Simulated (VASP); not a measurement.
# Ba2O (antifluorite type) (Fm-3m) in VASP: further runs

The runs below take Ba2O (antifluorite type) through single point, with PBE.

Everything below comes from runs of VASP 6.6.1. Logs are shortened: lines on timing, memory, paths and dates and some standing lists are left out, and cuts for length are marked.

### 1 The cell of the first run

Symmetry: Fm-3m, No. 225, cubic system. The conventional cell has a = 6.880 Å, b = 6.880 Å, c = 6.880 Å, α = 90.00°, β = 90.00°, γ = 90.00°. Within 3.9 Å of Ba (site symmetry -43m) lie 4 O at 2.98 Å and 6 Ba at 3.44 Å. Within 3.9 Å of O (site symmetry m-3m) lie 8 Ba at 2.98 Å.

### 2 Single point, PBE

File INCAR:

```
PREC     = Accurate       # precision mode
ENCUT    = 520            # plane-wave cutoff, eV
EDIFF    = 1E-7           # SCF threshold, eV
ISMEAR   = -1             # smearing method
SIGMA    = 0.06122561905347299 # smearing width, eV
LREAL    = F              # projectors in reciprocal space
LASPH    = T              # aspherical terms in the spheres
NELM     = 100            # most SCF steps
ALGO     = Normal         # electronic algorithm
ISIF     = 2              # what is computed and relaxed
LWAVE    = F              # write WAVECAR
LCHARG   = F              # write CHGCAR
GGA      = PE             # functional
NBANDS   = 20             # bands
```

File KPOINTS:

```
Automatic mesh
0
Gamma
  14 14 14
```

File POSCAR:

```
Ba2O
1.0
    0.0000000000      3.4398065992      3.4398065992
    3.4398065992      0.0000000000      3.4398065992
    3.4398065992      3.4398065992      0.0000000000
Ba O
2 1
Direct
    0.2500000000      0.2500000000      0.2500000000
    0.7500000000      0.7500000000      0.7500000000
    0.0000000000      0.0000000000      0.0000000000
```

Potentials or basis: VASP PAW PBE potentials, release 64 (Ba_sv, O).

Started as:

```
> cat potpaw_PBE.64/Ba_sv/POTCAR potpaw_PBE.64/O/POTCAR > POTCAR
> mpirun -np 1 vasp_std > vasp.out
```

OUTCAR:

```text
PREC = Accurate
   ENCUT = 520
   EDIFF = 1E-7
   ISMEAR = -1
   LREAL = F
   LASPH = T
   NELM = 100
   ISIF = 2
   GGA = PE

 ion  position               nearest neighbor table
   1  0.250  0.250  0.250-   3 2.98   3 2.98   3 2.98   3 2.98   2 3.44   2 3.44   2 3.44   2 3.44
                             2 3.44   2 3.44
   2  0.750  0.750  0.750-   3 2.98   3 2.98   3 2.98   3 2.98   1 3.44   1 3.44   1 3.44   1 3.44
                             1 3.44   1 3.44
   3  0.000  0.000  0.000-   2 2.98   2 2.98   2 2.98   1 2.98   2 2.98   1 2.98   1 2.98   1 2.98

  LATTYP: Found a face centered cubic cell.
 ALAT       =     6.8796131984

  Lattice vectors:

 A1 = (   0.0000000000,   3.4398065992,   3.4398065992)
 A2 = (   3.4398065992,   0.0000000000,   3.4398065992)
 A3 = (   3.4398065992,   3.4398065992,   0.0000000000)

Analysis of symmetry for initial positions (statically):
=====================================================================
 Subroutine PRICEL returns:
 Original cell was already a primitive cell.

 Routine SETGRP: Setting up the symmetry group for a
 face centered cubic supercell.

 Subroutine GETGRP returns: Found 48 space group operations
 (whereof 48 operations were pure point group operations)
 out of a pool of 48 trial point group operations.

The static configuration has the point symmetry O_h .

Analysis of symmetry for dynamics (positions and initial velocities):
=====================================================================
 Subroutine PRICEL returns:
 Original cell was already a primitive cell.

 Routine SETGRP: Setting up the symmetry group for a
 face centered cubic supercell.

 Subroutine GETGRP returns: Found 48 space group operations
 (whereof 48 operations were pure point group operations)
 out of a pool of 48 trial point group operations.

The dynamic configuration has the point symmetry O_h .

 Subroutine INISYM returns: Found 48 space group operations
 (whereof 48 operations are pure point group operations),
 and found     1 'primitive' translations

----------------------------------------------------------------------------------------

                                     Primitive cell

  volume of cell :      81.4014

  direct lattice vectors                    reciprocal lattice vectors
     0.000000000  3.439806599  3.439806599    -0.145357009  0.145357009  0.145357009
     3.439806599  0.000000000  3.439806599     0.145357009 -0.145357009  0.145357009
     3.439806599  3.439806599  0.000000000     0.145357009  0.145357009 -0.145357009

  length of vectors
     4.864621145  4.864621145  4.864621145     0.251765725  0.251765725  0.251765725

  position of ions in fractional coordinates (direct lattice)
     0.250000000  0.250000000  0.250000000
     0.750000000  0.750000000  0.750000000
     0.000000000  0.000000000  0.000000000

  ion indices of the primitive-cell ions
   primitive index   ion index
                 1           1
                 2           2
                 3           3

----------------------------------------------------------------------------------------

 KPOINTS: Automatic mesh

Automatic generation of k-mesh.
 Grid dimensions read from file:
 generate k-points for:   14   14   14

 Generating k-lattice:

  Cartesian coordinates                     Fractional coordinates (reciprocal lattice)
    -0.010382644  0.010382644  0.010382644     0.071428571  0.000000000  0.000000000
     0.010382644 -0.010382644  0.010382644     0.000000000  0.071428571  0.000000000
     0.010382644  0.010382644 -0.010382644     0.000000000  0.000000000  0.071428571

  Length of vectors
     0.017983266  0.017983266  0.017983266

  Shift w.r.t. Gamma in fractional coordinates (k-lattice)
     0.000000000  0.000000000  0.000000000

 Subroutine IBZKPT returns following result:
 ===========================================

 Found    104 irreducible k-points:

 Following reciprocal coordinates:
            Coordinates               Weight
  0.000000  0.000000  0.000000      1.000000
  0.071429  0.000000  0.000000      8.000000
  0.142857  0.000000  0.000000      8.000000
  0.214286  0.000000  0.000000      8.000000
  0.285714  0.000000  0.000000      8.000000
  0.357143  0.000000  0.000000      8.000000
[... 16 lines left out ...]
  0.214286  0.142857  0.000000     24.000000
  0.285714  0.142857  0.000000     24.000000
 [... further k-points ...]
   k-points           NKPTS =    104   k-points in BZ     NKDIM =    104   number of bands    NBANDS=     20
   number of dos      NEDOS =    301   number of ions     NIONS =      3
   total plane-waves  NPLWV =  46656
   dimension x,y,z NGX =    36 NGY =   36 NGZ =   36
   dimension x,y,z NGXF=    72 NGYF=   72 NGZF=   72
   ions per type =               2   1
   NGX,Y,Z   is equivalent  to a cutoff of  12.30, 12.30, 12.30 a.u.
   NGXF,Y,Z  is equivalent  to a cutoff of  24.61, 24.61, 24.61 a.u.
 SYSTEM =  unknown system
   PREC   = accura    normal or accurate (medium, high low for compatibility)
   ISTART =      0    job   : 0-new  1-cont  2-samecut
   ICHARG =      2    charge: 1-file 2-atom 10-const
   ISPIN  =      1    spin polarized calculation?
   LNONCOLLINEAR =      F non collinear calculations
   LSORBIT =      F    spin-orbit coupling
   LASPH  =      T    aspherical Exc in radial PAW
   ENCUT  =  520.0 eV  38.22 Ry    6.18 a.u.   9.04  9.04  9.04*2*pi/ulx,y,z
   NELM   =    100;   NELMIN=  2; NELMDL= -5     # of ELM steps
   EDIFF  = 0.1E-06   stopping-criterion for ELM
   LREAL  =      F    real-space projection
   EDIFFG = 0.1E-05   stopping-criterion for IOM
   NSW    =      0    number of steps for IOM
   IBRION =     -1    ionic relax: 0-MD 1-quasi-New 2-CG
   NFREE  =      0    steps in history (QN), initial steepest desc. (CG)
   ISIF   =      2    stress and relaxation
   ISYM   =      2    0-nonsym 1-usesym 2-fastsym
   POTIM  = 0.5000    time-step for ionic-motion
   TEBEG  =    0.0;   TEEND  =   0.0 temperature during run
   PSTRESS=    0.0 pullay stress
   NELECT =      26.0000    total number of electrons
   NUPDOWN=      -1.0000    fix difference up-down
   EMIN   =  10.00;   EMAX   =-10.00  energy-range for DOS
   EFERMI =   0.00;   METHOD = LEGACY
   ISMEAR =    -1;   SIGMA  =   0.06  broadening in eV -4-tet -1-fermi 0-gaus
   EFERMI_NEDOS =   21; number of points for ismear=-14 and -15
   IALGO  =     38    algorithm
   IMIX   =      4    mixing-type and parameters
     AMIX     =   0.40;   BMIX     =  1.00
     AMIX_MAG =   1.60;   BMIX_MAG =  1.00
  volume/ion in A,a.u.               =      27.13       183.11
  Fermi-wavevector in a.u.,A,eV,Ry     =   1.119065  2.114726 17.038660  1.252306
  Thomas-Fermi vector in A             =   2.255701
   LORBIT       =      0    0 simple, 1 ext, 2 COOP (PROOUT), +10 PAW based schemes
   GGA     = PE    functional components
   LHFCALC =     F    Hartree Fock is set to
   AEXX    =    0.0000 exact exchange contribution
   IVDW    =     0    specifies the selected vdW correction
   LEPSILON=     F    determine dielectric tensor
   LRPA    =     F    only Hartree local field effects (RPA)
 non-spin polarized calculation
  energy-cutoff  :      520.00
  volume of cell :       81.40
 maximum number of plane-waves:      2213
   NGX = 19   NGY = 19   NGZ = 19

 number of electron      26.0000002 magnetization

 Free energy of the ion-electron system (eV)
  ---------------------------------------------------
  ext. energy  EPLUGINS =         0.00000000
  ---------------------------------------------------
  free energy    TOTEN  =       -12.01499381 eV

  energy without entropy =      -11.98586910  energy(sigma->0) =      -12.00043146

 E-fermi :   4.0536     XC(G=0):  -9.4731

 val. band max:        4.0503978600   @ k =   0.2857   0.2143   0.0000
 cond. band min:       4.0585797162   @ k =   0.3571   0.1429   0.0714
 fundamental gap:      0.0081818562
 Fermi energy:         4.0536476833

 k-point     1 :       0.0000    0.0000    0.0000
  band No.  band energies     occupation
      1     -25.1042      2.00000
      2     -24.3397      2.00000
      3     -13.3651      2.00000
      4     -10.6047      2.00000
      5     -10.6047      2.00000
      6     -10.6047      2.00000
[... 12 lines left out ...]
     19      11.0982      0.00000
     20      11.0982      0.00000

 k-point     2 :       0.0714    0.0000    0.0000
  band No.  band energies     occupation
      1     -25.0945      2.00000
      2     -24.3492      2.00000
      3     -13.3771      2.00000
      4     -10.5978      2.00000
      5     -10.5928      2.00000
      6     -10.5928      2.00000
[... 12 lines left out ...]
     19      10.9874      0.00000
     20      11.0312      0.00000

 k-point     3 :       0.1429    0.0000    0.0000
  band No.  band energies     occupation
      1     -25.0660      2.00000
      2     -24.3772      2.00000
      3     -13.4110      2.00000
      4     -10.5728      2.00000
      5     -10.5570      2.00000
      6     -10.5570      2.00000
[... 12 lines left out ...]
     19      10.6693      0.00000
     20      10.6764      0.00000

 k-point     4 :       0.2143    0.0000    0.0000
  band No.  band energies     occupation
      1     -25.0200      2.00000
      2     -24.4224      2.00000
      3     -13.4616      2.00000
      4     -10.5204      2.00000
      5     -10.4976      2.00000
      6     -10.4976      2.00000
[... 429 lines left out ...]
 k-point    23 :       0.2143    0.1429    0.0000
  band No.  band energies     occupation
      1     -25.0240      2.00000
      2     -24.4167      2.00000
      3     -13.4685      2.00000
      4     -10.6919      2.00000
      5     -10.6913      2.00000
      6     -10.1573      2.00000
[... 12 lines left out ...]
     19       9.8218      0.00000
     20      10.1323      0.00000

 k-point    24 :       0.2857    0.1429    0.0000
  band No.  band energies     occupation
      1     -24.9772      2.00000
      2     -24.4617      2.00000
      3     -13.5222      2.00000
      4     -10.6790      2.00000
      5     -10.6738      2.00000
      6     -10.0026      2.00000
[... 12 lines left out ...]
     19       8.9167      0.00000
     20       9.6631      0.00000

 [... further k-points ...]

------------------------ aborting loop because EDIFF is reached ----------------------------------------

  FORCE on cell =-STRESS in cart. coord.  units (eV):
  Direction    XX          YY          ZZ          XY          YZ          ZX
  --------------------------------------------------------------------------------------
  -------------------------------------------------------------------------------------
  Total        0.3632370      0.3632370      0.3632370     -0.0000000      0.0000000     -0.0000000
  in kB        7.1493838      7.1493838      7.1493838     -0.0000000      0.0000000     -0.0000000
  external PRESSURE =       7.1493838 kB  Pullay stress =       0.0000000 kB

 VOLUME and BASIS-vectors are now :
 -----------------------------------------------------------------------------
  energy-cutoff  :      520.00
  volume of cell :       81.40
      direct lattice vectors                 reciprocal lattice vectors
     0.000000000  3.439806599  3.439806599    -0.145357009  0.145357009  0.145357009
     3.439806599  0.000000000  3.439806599     0.145357009 -0.145357009  0.145357009
     3.439806599  3.439806599  0.000000000     0.145357009  0.145357009 -0.145357009

 POSITION                                       TOTAL-FORCE (eV/Angst)
 -----------------------------------------------------------------------------------
      1.71990      1.71990      1.71990         0.000000      0.000000      0.000000
      5.15971      5.15971      5.15971        -0.000000     -0.000000     -0.000000
      0.00000      0.00000      0.00000         0.000000     -0.000000      0.000000
 -----------------------------------------------------------------------------------
    total drift:                                0.000000      0.000000      0.000000

  FREE ENERGIE OF THE ION-ELECTRON SYSTEM (eV)
  ---------------------------------------------------
  free  energy   TOTEN  =       -12.0149938099 eV

  energy  without entropy=      -11.9858691008  energy(sigma->0) =      -12.00043146
```

Run time: 3.1 min. Hardware: 1 thread of Oxide Virtual Turin-like, shared host; peak memory 0.28 GiB.

Results:

```yaml
Free_energy: -12.0150 eV
Pressure: 0.7 GPa
Band_gap_on_the_k_mesh: zero (bands 13 and 14 overlap by 0.54 eV)
```

Caveat: spin-orbit coupling is left out, which moves the levels of the heavy elements.

### 3 Single point, PBE

This run uses another cell than the first one, of 27.67 Å³/atom.

INCAR: that of step 2 with these lines changed.

```diff
@@ -2,3 +2,3 @@
 ENCUT    = 520            # plane-wave cutoff, eV
-EDIFF    = 1E-7           # SCF threshold, eV
+EDIFF    = 1E-6           # SCF threshold, eV
 ISMEAR   = -1             # smearing method
@@ -7,3 +7,3 @@
 LASPH    = T              # aspherical terms in the spheres
-NELM     = 100            # most SCF steps
+NELM     = 80             # most SCF steps
 ALGO     = Normal         # electronic algorithm
```

KPOINTS is that of step 2.

File POSCAR:

```
Ba2O
1.0
    0.0000000000      3.4621436316      3.4621436316
    3.4621436316      0.0000000000      3.4621436316
    3.4621436316      3.4621436316      0.0000000000
Ba O
2 1
Direct
    0.2500000000      0.2500000000      0.2500000000
    0.7500000000      0.7500000000      0.7500000000
    0.0000000000      0.0000000000      0.0000000000
```

Potentials or basis: VASP PAW PBE potentials, release 64 (Ba_sv, O).

Started as:

```
> cat potpaw_PBE.64/Ba_sv/POTCAR potpaw_PBE.64/O/POTCAR > POTCAR
> mpirun -np 1 vasp_std > vasp.out
```

Wall time 2.4 min (1 thread of Oxide Virtual Turin-like, shared host); peak memory 0.28 GiB.

The run converged. Its results:

- Free energy: -12.0191 eV
- Pressure: 0.0 GPa
- Band gap on the k mesh: zero (bands 13 and 14 overlap by 0.51 eV)

Levels at points of the mesh, in eV from the Fermi level:
```csv
k point,band 11,band 12,band 13,band 14,band 15,band 16
"(0.00, 0.00, 0.00)",-3.95,-3.95,-1.19,-0.44,-0.44,1.79
"(0.50, 0.00, 0.00)",-3.37,-3.15,0.06,1.80,1.80,2.93
"(0.50, 0.50, 0.00)",-3.01,-3.01,-1.15,0.44,1.14,1.78
```

Caveat: spin-orbit coupling is left out, which moves the levels of the heavy elements.

### 4 Single point, PBE

This run uses another cell than the first one, of 27.67 Å³/atom.

File INCAR:

```
SYSTEM = Ba2O
ALGO = Normal
EDIFF = 1E-6
ENCUT = 520
GGA = PE
ISIF = 2
ISMEAR = -1
LASPH = .True.
LCHARG = .False.
LREAL = .False.
LWAVE = .False.
NBANDS = 20
NELM = 60
PREC = Accurate
SIGMA = 0.06122561905347299
```

File KPOINTS:

```
k-points
0
Gamma
  14 14 14
  0 0 0
```

POSCAR is that of step 3.

Started as:

```
> cat potpaw_PBE.64/Ba_sv/POTCAR potpaw_PBE.64/O/POTCAR > POTCAR
> mpirun -np 1 vasp_std > vasp.out
```

Run time: 2.3 min. Hardware: 1 thread of Oxide Virtual Turin-like, shared host; peak memory 0.27 GiB.

Results (log left out):

* Free energy: -12.0191 eV
* Pressure: 0.0 GPa
* Band gap on the k mesh: zero (bands 13 and 14 overlap by 0.51 eV)

Levels at points of the mesh, in eV from the Fermi level:
```csv
k point,band 9,band 10,band 11,band 12,band 13,band 14,band 15,band 16,band 17,band 18
"(0.00, 0.00, 0.00)",-13.34,-3.95,-3.95,-3.95,-1.19,-0.44,-0.44,1.79,1.79,1.79
"(0.50, 0.00, 0.00)",-13.81,-3.37,-3.37,-3.15,0.06,1.80,1.80,2.93,3.24,3.24
"(0.50, 0.50, 0.00)",-12.92,-3.74,-3.01,-3.01,-1.15,0.44,1.14,1.78,3.76,3.76
```

Caveat: spin-orbit coupling is left out, which moves the levels of the heavy elements.
